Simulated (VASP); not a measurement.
Here is a VASP 6.6.1 calculation.

File INCAR:

```
SYSTEM = ZrS2
PREC     = Accurate       ! precision mode
ENCUT    = 500            ! plane-wave cutoff, eV
EDIFF    = 1E-6           ! SCF threshold, eV
ISMEAR   = 0              ! smearing method
SIGMA    = 0.05           ! smearing width, eV
LREAL    = .FALSE.        ! projectors in reciprocal space
LASPH    = .TRUE.         ! aspherical terms in the spheres
NELM     = 120            ! most SCF steps
ALGO     = Normal         ! electronic algorithm
ISIF     = 2              ! what is computed and relaxed
LWAVE    = .FALSE.        ! write WAVECAR
LCHARG   = .TRUE.         ! write CHGCAR
GGA      = PE             ! functional
IVDW     = 12             ! dispersion correction
LELF     = .TRUE.         ! ELF
LVHAR    = .TRUE.       
NBANDS   = 19             ! bands
GGA_COMPAT= .FALSE.
```

File KPOINTS:

```
Automatic mesh
0
G
  12 12 6
  0 0 0
```

The input POSCAR:

```
ZrS2
1.0
    3.2715177580      0.0000000000      0.0000000000
   -1.6357588790      3.1480194304      0.0000000000
    0.0000000000      0.0000000000      5.7227453969
Zr S
1 2
Direct
    0.0000000000      0.0000000000      0.0000000000
    0.3333333333      0.6666666667      0.2552453888
    0.6666666667      0.3333333333      0.7447546112
```

Potentials or basis: VASP PAW PBE potentials, release 64 (Zr_sv, S).

Command:

```bash
$ cat potpaw_PBE.64/Zr_sv/POTCAR potpaw_PBE.64/S/POTCAR > POTCAR
$ mpirun -np 1 vasp_std > vasp.out
```

Q: What does it give for the largest force?

A: 1.449 eV/Å.

Q: Estimate the pressure.

A: 14.1 GPa.

Q: Estimate the band gap on the k mesh.

A: Zero (bands 12 and 13 overlap by 0.23 eV).

Forces in eV/Å, atoms in the order of the input:
```
Zr   0.000  0.000  0.000
S    0.000 -0.611  1.313
S    0.000  0.611 -1.313
```

Caveat: the cell differs from its parent crystal (strain -0.1000 x Voigt [1, 0, 0, 0, 0, 0]); the stress differs along the axes, from 7 to 25 GPa; forces of over 1 eV/Å act on the atoms, so gaps and moduli don't describe the material at rest.

Time and hardware: the PBE+D3(BJ) single point behind this (3 atoms in its input) took 5.3 min (wall time) on one MPI rank of Intel Xeon 8259CL. The host was shared with other jobs, which can slow a run.
